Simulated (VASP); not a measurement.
A run of VASP 6.6.1:

The input POSCAR:

```
LaMg
1.0
    3.9650000000      0.0000000000      0.0000000000
    0.0000000000      3.9650000000      0.0000000000
    0.0000000000      0.0000000000      3.9650000000
La Mg
1 1
Direct
    0.5000000000      0.5000000000      0.5000000000
    0.0000000000      0.0000000000      0.0000000000
```

INCAR.step1

```
PREC = Accurate
ENCUT = 600
ISMEAR = 1
SIGMA = 0.1
LREAL = F
LASPH = T
NELM = 80
GGA = PE
ALGO = Normal
EDIFF = 1E-4
LWAVE = T
LCHARG = F
```

File INCAR.step2:

```
PREC = Accurate
ENCUT = 600
EDIFF = 1E-7
ISMEAR = 1
SIGMA = 0.1
LREAL = F
LASPH = T
NELM = 80
ALGO = Normal
ISIF = 3
LWAVE = F
LCHARG = F
METAGGA = R2SCAN
LMIXTAU = T
IBRION = 2
NSW = 80
EDIFFG = -0.05
ISTART = 1
```

File KPOINTS:

```
regular mesh
0
Gamma
  6 6 6
```

Potentials or basis: VASP PAW PBE potentials, release 64 (La, Mg).

Command:

```bash
$ cat potpaw_PBE.64/La/POTCAR potpaw_PBE.64/Mg/POTCAR > POTCAR
$ cp INCAR.step1 INCAR
$ mpirun -np 1 vasp_std > vasp.out
$ cp INCAR.step2 INCAR
$ mpirun -np 1 vasp_std > vasp.out
```

Hardware: 1 thread of AMD EPYC 9R45 96-Core Processor (Zen 5), on a shared host.

Q: How long does it take, and how much memory?

A: It took 2.2 min on 1 thread of AMD EPYC 9R45 96-Core Processor (Zen 5), with other jobs on the host, peak memory 0.19 GiB. Counts: k points 20, ion steps 2.
